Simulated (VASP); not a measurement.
# GaN (Cmm2) in VASP: further runs, part 2 of 2

VASP 6.6.1. The steps go on from the part before.

**3. Single point, LDA (atom 1 (Ga) moved +0.480 Å along Cartesian [0 0 1])**

INCAR

```
SYSTEM = GaN
PREC     = Accurate       ! precision mode
ENCUT    = 520            ! plane-wave cutoff, eV
EDIFF    = 1E-6           ! SCF threshold, eV
ISMEAR   = 0              ! smearing method
SIGMA    = 0.05           ! smearing width, eV
LREAL    = .False.        ! projectors in reciprocal space
LASPH    = .True.         ! aspherical terms in the spheres
NELM     = 60             ! most SCF steps
ALGO     = Normal         ! electronic algorithm
ISIF     = 2              ! what is computed and relaxed
LWAVE    = .False.        ! write WAVECAR
LCHARG   = .False.        ! write CHGCAR
GGA      = CA             ! functional
NBANDS   = 46             ! bands
```

KPOINTS

```
Automatic mesh
0
Gamma
  6 6 6
  0 0 0
```

POSCAR

```
GaN
1.0
    4.5070012150      0.0000000000      0.0000000000
    0.0000000000     -4.5070012150      0.0000000000
    0.0000000000      0.0000000000     -4.5070012150
Ga N
4 4
Direct
    0.0000000000      0.5000000000      0.3934990303
    0.5000000000      0.0000000000      0.5000000000
    0.5000000000      0.5000000000      0.0000000000
    0.0000000000      0.0000000000      0.0000000000
    0.7500000000      0.7500000000      0.7500000000
    0.2500000000      0.2500000000      0.7500000000
    0.2500000000      0.7500000000      0.2500000000
    0.7500000000      0.2500000000      0.2500000000
```

Potentials or basis: VASP PAW LDA potentials, release 64 (Ga_d, N).

On the command line:

```bash
$ cat potpaw_LDA.64/Ga_d/POTCAR potpaw_LDA.64/N/POTCAR > POTCAR
$ mpirun -np 1 vasp_std > vasp.out
```

OUTCAR:

```text
SYSTEM = GaN
   PREC = Accurate
   ENCUT = 520
   EDIFF = 1E-6
   ISMEAR = 0
   LREAL = .False.
   LASPH = .True.
   NELM = 60
   ISIF = 2
   GGA = CA

 ion  position               nearest neighbor table
   1  0.000  0.500  0.393-   7 1.72   8 1.72   5 2.26   6 2.26   3 2.87   4 2.87   4 2.87   3 2.87

   2  0.500  0.000  0.500-   5 1.95   6 1.95   7 1.95   8 1.95
   3  0.500  0.500  0.000-   5 1.95   6 1.95   7 1.95   8 1.95   1 2.87   1 2.87
   4  0.000  0.000  0.000-   5 1.95   6 1.95   7 1.95   8 1.95   1 2.87   1 2.87
   5  0.750  0.750  0.750-   2 1.95   3 1.95   4 1.95   1 2.26
   6  0.250  0.250  0.750-   2 1.95   3 1.95   4 1.95   1 2.26
[... 1393 lines left out ...]
  in kB       44.4774017     44.4774017    -63.3795319    -76.1925155      0.0000000      0.0000000
  external PRESSURE =       8.5250905 kB  Pullay stress =       0.0000000 kB

 VOLUME and BASIS-vectors are now :
 -----------------------------------------------------------------------------
  energy-cutoff  :      520.00
  volume of cell :       91.55
      direct lattice vectors                 reciprocal lattice vectors
     4.507001215  0.000000000  0.000000000     0.221877020  0.000000000  0.000000000
     0.000000000 -4.507001215  0.000000000     0.000000000 -0.221877020  0.000000000
     0.000000000  0.000000000 -4.507001215     0.000000000  0.000000000 -0.221877020

 POSITION                                       TOTAL-FORCE (eV/Angst)
 -----------------------------------------------------------------------------------
      0.00000     -2.25350     -1.77350         0.000000      0.000000     -6.883111
      2.25350      0.00000     -2.25350         0.000000      0.000000     -1.434723
      2.25350     -2.25350      0.00000         0.000000      0.000000      2.002404
      0.00000      0.00000      0.00000         0.000000      0.000000      2.002404
      3.38025     -3.38025     -3.38025         0.220210      0.220210      0.550077
      1.12675     -1.12675     -3.38025        -0.220210     -0.220210      0.550077
      1.12675     -3.38025     -1.12675         2.189558     -2.189558      1.606436
      3.38025     -1.12675     -1.12675        -2.189558      2.189558      1.606436
 -----------------------------------------------------------------------------------
    total drift:                                0.000000     -0.000000      0.000600

  FREE ENERGIE OF THE ION-ELECTRON SYSTEM (eV)
  ---------------------------------------------------
  free  energy   TOTEN  =       -53.9020688552 eV

  energy  without entropy=      -53.9020688552  energy(sigma->0) =      -53.90206886
```

OSZICAR:

```text
N       E                     dE             d eps       ncg     rms          rms(c)
DAV:   1     0.767198126385E+03    0.76720E+03   -0.33281E+04  5492   0.291E+03
DAV:   2     0.925518011071E+02   -0.67465E+03   -0.64067E+03  4928   0.691E+02
DAV:   3    -0.511246795091E+02   -0.14368E+03   -0.13891E+03  5510   0.216E+02
DAV:   4    -0.621178367460E+02   -0.10993E+02   -0.10889E+02  6146   0.619E+01
DAV:   5    -0.624275971082E+02   -0.30976E+00   -0.30918E+00  5826   0.106E+01    0.154E+01
DAV:   6    -0.538460047667E+02    0.85816E+01   -0.26297E+01  9092   0.603E+01    0.447E+00
DAV:   7    -0.540310838369E+02   -0.18508E+00   -0.41743E+00  5360   0.108E+01    0.368E+00
DAV:   8    -0.539228558094E+02    0.10823E+00   -0.38826E-01  7752   0.605E+00    0.978E-01
DAV:   9    -0.539026197772E+02    0.20236E-01   -0.81168E-02  6774   0.375E+00    0.537E-01
DAV:  10    -0.539020683982E+02    0.55138E-03   -0.15521E-02  5814   0.870E-01    0.275E-01
DAV:  11    -0.539020836773E+02   -0.15279E-04   -0.18621E-03  7484   0.125E+00    0.472E-02
DAV:  12    -0.539020718007E+02    0.11877E-04   -0.57104E-04  6834   0.463E-01    0.555E-02
DAV:  13    -0.539020657507E+02    0.60500E-05   -0.11816E-04  7922   0.259E-01    0.253E-02
DAV:  14    -0.539020706767E+02   -0.49260E-05   -0.64920E-05  6026   0.703E-02    0.195E-02
DAV:  15    -0.539020687830E+02    0.18937E-05   -0.13695E-05  6006   0.301E-02    0.607E-03
DAV:  16    -0.539020688552E+02   -0.72157E-07   -0.27121E-06  4126   0.159E-02
   1 F= -.53902069E+02 E0= -.53902069E+02  d E =-.840196E-18
```

stdout:

```text
POSCAR found type information on POSCAR GaN
 POSCAR found :  2 types and       8 ions
 scaLAPACK will be used
 LDA part: xc-table for (Slater(with rela. corr.)+CA(PZ))
 , standard interpolation
 POSCAR, INCAR and KPOINTS ok, starting setup
 FFT: planning ... GRIDC
 FFT: planning ... GRID_SOFT
 FFT: planning ... GRID
 WAVECAR not read
 entering main loop
```

Run time: 4.7 min. Hardware: 1 thread of Intel Xeon Platinum 8375C at 2.90GHz (Ice Lake), shared host; peak memory 0.28 GiB.

Results:

- Free energy: -53.9021 eV
- Pressure: 0.9 GPa
- Largest force: 6.883 eV/Å
- Band gap on the k mesh: 1.10 eV, direct

Forces on the atoms (eV/Å):
```
Ga   0.000  0.000 -6.883
Ga   0.000  0.000 -1.435
Ga   0.000  0.000  2.002
Ga   0.000  0.000  2.002
N    0.220  0.220  0.550
N   -0.220 -0.220  0.550
N    2.190 -2.190  1.606
N   -2.190  2.190  1.606
```

Stress tensor (GPa, compression positive):
```
 4.45 -7.62  0.00
-7.62  4.45  0.00
 0.00  0.00 -6.34
```

Levels at points of the mesh, in eV from the valence-band top:
| k point | band 34 | band 35 | band 36 | band 37 | band 38 | band 39 |
| --- | --- | --- | --- | --- | --- | --- |
| (0.00, 0.00, 0.00) | -0.48 | -0.26 | 0.00 | 1.10 | 1.67 | 3.11 |
| (0.50, 0.00, 0.00) | -1.86 | -1.52 | -1.39 | 3.63 | 3.81 | 5.89 |
| (0.00, 0.00, 0.50) | -2.66 | -1.28 | -0.86 | 3.57 | 4.76 | 4.80 |
| (0.50, 0.50, 0.00) | -1.99 | -0.92 | -0.39 | 5.53 | 5.55 | 5.65 |
| (0.00, 0.50, 0.50) | -1.49 | -1.17 | -0.85 | 5.49 | 5.65 | 5.95 |
| (0.50, 0.50, 0.50) | -0.87 | -0.85 | -0.23 | 3.67 | 4.01 | 4.27 |

Caveat: the cell differs from its parent crystal (atom 1 (Ga) moved +0.480 Å along Cartesian [0 0 1]); forces of over 1 eV/Å act on the atoms, so gaps and moduli don't describe the material at rest.

**4. Single point, LDA (atom 1 (Ga) moved -0.360 Å along Cartesian [0 0 1])**

INCAR

```
SYSTEM = GaN
  PREC = Accurate
  ENCUT = 520
  EDIFF = 1E-6
  ISMEAR = 0
  SIGMA = 0.05
  LREAL = .FALSE.
  LASPH = .TRUE.
  NELM = 80
  ALGO = Normal
  ISIF = 2
  LWAVE = .FALSE.
  LCHARG = .FALSE.
  GGA = CA
  NBANDS = 46
```

KPOINTS

```
regular mesh
0
G
  6 6 6
  0 0 0
```

Changes to POSCAR since step 3:

```diff
@@ -8,3 +8,3 @@
 Direct
-    0.0000000000      0.5000000000      0.3934990303
+    0.0000000000      0.5000000000      0.5798757273
     0.5000000000      0.0000000000      0.5000000000
```

On the command line:

```bash
$ cat potpaw_LDA.64/Ga_d/POTCAR potpaw_LDA.64/N/POTCAR > POTCAR
$ mpirun -np 1 vasp_std > vasp.out
```

It took 3.9 min on 1 thread of Intel Xeon Platinum 8375C at 2.90GHz (Ice Lake), shared host; peak memory 0.28 GiB.

Results (log left out):

```yaml
Free_energy: -54.6588 eV
Pressure: -1.7 GPa
Largest_force: 5.650 eV/Å
Band_gap_on_the_k_mesh: 1.32 eV, direct
```

Forces on the atoms (eV/Å):
```
Ga   0.000  0.000  5.650
Ga   0.000  0.000  1.103
Ga   0.000  0.000 -1.522
Ga   0.000  0.000 -1.522
N   -1.439 -1.439 -1.269
N    1.439  1.439 -1.269
N   -0.271  0.271 -0.585
N    0.271 -0.271 -0.585
```

Stress tensor (GPa, compression positive):
```
 0.35  5.37  0.00
 5.37  0.35  0.00
 0.00  0.00 -5.87
```

Levels at points of the mesh, in eV from the valence-band top:
```csv
k point,band 33,band 34,band 35,band 36,band 37,band 38,band 39,band 40
"(0.00, 0.00, 0.00)",-2.59,-0.36,-0.19,0.00,1.32,2.07,3.13,3.70
"(0.50, 0.00, 0.00)",-1.76,-1.76,-1.56,-1.48,3.93,4.04,5.96,6.00
"(0.00, 0.00, 0.50)",-2.62,-2.35,-1.30,-0.98,3.80,4.74,5.16,6.24
"(0.50, 0.50, 0.00)",-2.16,-1.74,-0.92,-0.51,5.81,5.86,5.88,5.91
"(0.00, 0.50, 0.50)",-1.53,-1.36,-1.16,-0.89,5.75,5.97,6.14,6.20
"(0.50, 0.50, 0.50)",-1.13,-0.90,-0.85,-0.38,3.95,4.18,4.34,4.38
```

Caveat: the cell differs from its parent crystal (atom 1 (Ga) moved -0.360 Å along Cartesian [0 0 1]); forces of over 1 eV/Å act on the atoms, so gaps and moduli don't describe the material at rest.

**5. Single point, LDA (atom 1 (Ga) moved +0.240 Å along Cartesian [0 0 1])**

INCAR

```
  ALGO = Normal
  EDIFF = 1E-6
  ENCUT = 520
  ISIF = 2
  ISMEAR = 0
  LASPH = True
  LCHARG = False
  LREAL = False
  LWAVE = False
  NBANDS = 46
  NELM = 60
  PREC = Accurate
  SIGMA = 0.05
```

KPOINTS

```
k-points
0
Gamma
  6 6 6
```

Changes to POSCAR since step 4:

```diff
@@ -8,3 +8,3 @@
 Direct
-    0.0000000000      0.5000000000      0.5798757273
+    0.0000000000      0.5000000000      0.4467495151
     0.5000000000      0.0000000000      0.5000000000
```

On the command line:

```bash
$ cat potpaw_LDA.64/Ga_d/POTCAR potpaw_LDA.64/N/POTCAR > POTCAR
$ mpirun -np 1 vasp_std > vasp.out
```

It took 3.4 min on 1 thread of Intel Xeon Platinum 8375C at 2.90GHz (Ice Lake), shared host; peak memory 0.28 GiB.

The run converged. Its results:

```
Free energy            : -55.2414 eV
Pressure               : -3.8 GPa
Largest force          : 4.000 eV/Å
Band gap on the k mesh : 1.51 eV, direct
```

Forces on the atoms (eV/Å):
```
Ga   0.000  0.000 -4.000
Ga   0.000  0.000 -0.748
Ga   0.000  0.000  1.024
Ga   0.000  0.000  1.024
N    0.270  0.270  0.507
N   -0.270 -0.270  0.507
N    0.808 -0.808  0.843
N   -0.808  0.808  0.843
```

Stress tensor (GPa, compression positive):
```
-2.85 -3.36  0.00
-3.36 -2.85  0.00
 0.00  0.00 -5.65
```

Levels at points of the mesh, in eV from the valence-band top:
| k point | band 33 | band 34 | band 35 | band 36 | band 37 | band 38 | band 39 | band 40 |
| --- | --- | --- | --- | --- | --- | --- | --- | --- |
| (0.00, 0.00, 0.00) | -2.62 | -0.24 | -0.13 | 0.00 | 1.51 | 2.48 | 3.16 | 3.60 |
| (0.50, 0.00, 0.00) | -1.66 | -1.66 | -1.57 | -1.53 | 4.20 | 4.25 | 6.01 | 6.03 |
| (0.00, 0.00, 0.50) | -2.23 | -2.04 | -1.34 | -1.13 | 4.04 | 4.69 | 5.51 | 6.25 |
| (0.50, 0.50, 0.00) | -1.76 | -1.49 | -0.93 | -0.66 | 6.06 | 6.09 | 6.12 | 6.12 |
| (0.00, 0.50, 0.50) | -1.37 | -1.23 | -1.13 | -0.94 | 5.99 | 6.16 | 6.23 | 6.31 |
| (0.50, 0.50, 0.50) | -1.06 | -0.94 | -0.86 | -0.55 | 4.19 | 4.33 | 4.42 | 4.47 |

Caveat: the cell differs from its parent crystal (atom 1 (Ga) moved +0.240 Å along Cartesian [0 0 1]); forces of over 1 eV/Å act on the atoms, so gaps and moduli don't describe the material at rest.
